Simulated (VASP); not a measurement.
# MgCd2O3 (P-1) in VASP: single point with PBE

Aim: the single point of MgCd2O3 with PBE.

All numbers are computed with VASP 6.6.1; they aren't measurements. Logs are shortened: lines on timing, memory, paths and dates and some standing lists are left out, and cuts for length are marked.

### 1 The cell of the first run

The typed cell holds 6 atoms: a = 4.125 Å, b = 5.836 Å, c = 6.720 Å, α = 111.33°, β = 89.89°, γ = 134.91°.

The cell was generated, and may not be a known phase.

### 2 Single point, PBE

The input, INCAR:

```
ALGO = Normal
EDIFF = 1E-6
ENCUT = 600
GGA = PE
GGA_COMPAT = False
ISIF = 2
ISMEAR = 0
LASPH = True
LCHARG = False
LREAL = False
LWAVE = False
NBANDS = 31
NELM = 120
PREC = Accurate
SIGMA = 0.15
```

The input, KPOINTS:

```
k-points
0
Gamma
  3 3 2
```

The input, POSCAR:

```
MgCd2O3
1.0
    3.8485702372     -1.4377064587     -0.3722804378
   -2.4889096671      5.2629942250     -0.4022808047
   -0.2563749454     -2.3506929484      6.2898819704
Mg Cd O
1 2 3
Direct
    0.0000000000      0.5000000000      0.5000000000
    0.5000000000      0.5000000000      0.0000000000
    0.0000000000      0.0000000000      0.5000000000
    0.5000000000      0.0000000000      0.0000000000
    0.5000000000      0.0000000000      0.5000000000
    0.5000000000      0.5000000000      0.5000000000
```

Potentials or basis: VASP PAW PBE potentials, release 64 (Mg, Cd, O).

Launch:

```
$ cat potpaw_PBE.64/Mg/POTCAR potpaw_PBE.64/Cd/POTCAR potpaw_PBE.64/O/POTCAR > POTCAR
$ mpirun -np 1 vasp_std > vasp.out
```

OUTCAR:

```text
EDIFF = 1E-6
   ENCUT = 600
   GGA = PE
   ISIF = 2
   ISMEAR = 0
   LASPH = True
   LREAL = False
   NELM = 120
   PREC = Accurate

 ion  position               nearest neighbor table
   1  0.000  0.500  0.500-   6 2.06   6 2.06   5 2.07   5 2.07   3 2.92   3 2.92   3 2.92   3 2.92

   2  0.500  0.500  0.000-   3 2.91   3 2.91
   3  0.000  0.000  0.500-   5 2.06   5 2.06   6 2.07   6 2.07   2 2.91   2 2.91   1 2.92   1 2.92
                             1 2.92   1 2.92
   4  0.500  0.000  0.000-
   5  0.500  0.000  0.500-   3 2.06   3 2.06   1 2.07   1 2.07
   6  0.500  0.500  0.500-   1 2.06   1 2.06   3 2.07   3 2.07

  LATTYP: Found a triclinic cell.
 ALAT       =     5.8146738325
 B/A-ratio  =     0.7107829298
 C/A-ratio  =     0.7094425483
 COS(alpha) =     0.0012588407
 COS(beta)  =     0.0030346875
 COS(gamma) =     0.1193785118

  Lattice vectors:

 A1 = (  -1.1032856247,  -1.4745948179,  -5.5153207279)
 A2 = (  -1.3596605701,  -3.8252877663,   0.7745612425)
 A3 = (  -3.8485702372,   1.4377064587,   0.3722804378)

Analysis of symmetry for initial positions (statically):
=====================================================================
 Subroutine PRICEL returns:
 Original cell was already a primitive cell.

 Routine SETGRP: Setting up the symmetry group for a
 triclinic supercell.

 Subroutine GETGRP returns: Found  2 space group operations
 (whereof  2 operations were pure point group operations)
 out of a pool of  2 trial point group operations.

The static configuration has the point symmetry S_2 .

Analysis of symmetry for dynamics (positions and initial velocities):
=====================================================================
 Subroutine PRICEL returns:
 Original cell was already a primitive cell.

 Routine SETGRP: Setting up the symmetry group for a
 triclinic supercell.

 Subroutine GETGRP returns: Found  2 space group operations
 (whereof  2 operations were pure point group operations)
 out of a pool of  2 trial point group operations.
[... 86 lines left out ...]
   ISTART =      0    job   : 0-new  1-cont  2-samecut
   ICHARG =      2    charge: 1-file 2-atom 10-const
   ISPIN  =      1    spin polarized calculation?
   LNONCOLLINEAR =      F non collinear calculations
   LSORBIT =      F    spin-orbit coupling
   LASPH  =      T    aspherical Exc in radial PAW
   ENCUT  =  600.0 eV  44.10 Ry    6.64 a.u.   8.24 11.66 13.42*2*pi/ulx,y,z
   NELM   =    120;   NELMIN=  2; NELMDL= -5     # of ELM steps
   EDIFF  = 0.1E-05   stopping-criterion for ELM
   LREAL  =      F    real-space projection
   EDIFFG = 0.1E-04   stopping-criterion for IOM
   NSW    =      0    number of steps for IOM
   IBRION =     -1    ionic relax: 0-MD 1-quasi-New 2-CG
   NFREE  =      0    steps in history (QN), initial steepest desc. (CG)
   ISIF   =      2    stress and relaxation
   ISYM   =      2    0-nonsym 1-usesym 2-fastsym
   POTIM  = 0.5000    time-step for ionic-motion
   TEBEG  =    0.0;   TEEND  =   0.0 temperature during run
   PSTRESS=    0.0 pullay stress
   NELECT =      44.0000    total number of electrons
   NUPDOWN=      -1.0000    fix difference up-down
   EMIN   =  10.00;   EMAX   =-10.00  energy-range for DOS
   EFERMI =   0.00;   METHOD = LEGACY
   ISMEAR =     0;   SIGMA  =   0.15  broadening in eV -4-tet -1-fermi 0-gaus
   EFERMI_NEDOS =   21; number of points for ismear=-14 and -15
   IALGO  =     38    algorithm
   IMIX   =      4    mixing-type and parameters
     AMIX     =   0.40;   BMIX     =  1.00
     AMIX_MAG =   1.60;   BMIX_MAG =  1.00
  volume/ion in A,a.u.               =      16.40       110.70
  Fermi-wavevector in a.u.,A,eV,Ry     =   1.251763  2.365488 21.319100  1.566910
  Thomas-Fermi vector in A             =   2.385695
   LORBIT       =      0    0 simple, 1 ext, 2 COOP (PROOUT), +10 PAW based schemes
   GGA     = PE    functional components
   LHFCALC =     F    Hartree Fock is set to
   AEXX    =    0.0000 exact exchange contribution
   IVDW    =     0    specifies the selected vdW correction
   LEPSILON=     F    determine dielectric tensor
   LRPA    =     F    only Hartree local field effects (RPA)
 non-spin polarized calculation
 Gauss-broadening in eV      SIGMA  =   0.15
  energy-cutoff  :      600.00
  volume of cell :       98.43
 maximum number of plane-waves:      3298
 NGX is ok and might be reduce to    36

 number of electron      44.0000002 magnetization

 Free energy of the ion-electron system (eV)
  ---------------------------------------------------
  ext. energy  EPLUGINS =         0.00000000
  ---------------------------------------------------
  free energy    TOTEN  =       -22.48046323 eV

  energy without entropy =      -22.45044448  energy(sigma->0) =      -22.46545385

 E-fermi :   0.8450     XC(G=0):  -9.6657

 val. band max:        0.7775504982   @ k =   0.3333  -0.0000   0.5000
 cond. band min:       1.2062676858   @ k =   0.3333  -0.0000   0.0000
 fundamental gap:      0.4287171876
 Fermi energy:         0.8449751875

 k-point     1 :       0.0000    0.0000    0.0000
  band No.  band energies     occupation
      1     -17.3617      2.00000
      2     -16.6429      2.00000
      3     -14.4825      2.00000
      4      -8.0652      2.00000
      5      -7.4967      2.00000
      6      -7.4865      2.00000
[... 329 lines left out ...]
     30      10.6475      0.00000
     31      11.2476      0.00000

------------------------ aborting loop because EDIFF is reached ----------------------------------------

  FORCE on cell =-STRESS in cart. coord.  units (eV):
  Direction    XX          YY          ZZ          XY          YZ          ZX
  --------------------------------------------------------------------------------------
  -------------------------------------------------------------------------------------
  Total        0.6637696      0.6300407      0.3402956     -0.0876391     -0.2517039     -0.1302944
  in kB       10.8047991     10.2557624      5.5393108     -1.4265843     -4.0972205     -2.1209236
  external PRESSURE =       8.8666241 kB  Pullay stress =       0.0000000 kB

 VOLUME and BASIS-vectors are now :
 -----------------------------------------------------------------------------
  energy-cutoff  :      600.00
  volume of cell :       98.43
      direct lattice vectors                 reciprocal lattice vectors
     3.848570237 -1.437706459 -0.372280438     0.326721291  0.160100296  0.073150783
    -2.488909667  5.262994225 -0.402280805     0.100766960  0.244971157  0.095659362
    -0.256374945 -2.350692948  6.289881970     0.025782449  0.025143461  0.169433152

 POSITION                                       TOTAL-FORCE (eV/Angst)
 -----------------------------------------------------------------------------------
     -1.37264      1.45615      2.94380         0.000000      0.000000      0.000000
      0.67983      1.91264     -0.38728        -0.000000     -0.000000      0.000000
     -0.12819     -1.17535      3.14494         0.000000      0.000000     -0.000000
      1.92429     -0.71885     -0.18614        -0.000000      0.000000     -0.000000
      1.79610     -1.89420      2.95880         0.000000      0.000000      0.000000
      0.55164      0.73730      2.75766        -0.000000      0.000000      0.000000
 -----------------------------------------------------------------------------------
    total drift:                                0.000000      0.000000      0.000000

  FREE ENERGIE OF THE ION-ELECTRON SYSTEM (eV)
  ---------------------------------------------------
  free  energy   TOTEN  =       -22.4804632316 eV

  energy  without entropy=      -22.4504444778  energy(sigma->0) =      -22.46545385
```

Wall time 88 s (1 thread of Intel Xeon 8481C, shared host); peak memory 0.3 GiB.

Results:

- Free energy: -22.4805 eV
- Pressure: 0.9 GPa
- Band gap on the k mesh: zero (bands 22 and 23 overlap by 0.41 eV)

Levels at points of the mesh, in eV from the Fermi level:
```tsv
k point	band 19	band 20	band 21	band 22	band 23	band 24	band 25	band 26
(0.00, 0.00, 0.00)	-1.93	-1.72	-0.90	-0.89	-0.42	3.58	4.08	6.13
(0.00, 0.00, 0.50)	-1.68	-1.30	-0.94	-0.93	-0.48	1.28	6.59	7.61
```

Caveat: the k points lie up to 0.56 Å⁻¹ apart; semilocal functionals underestimate gaps, and a narrow one can read as zero.

The gap in the log of VASP goes by the Fermi energy; the results here count the filled bands.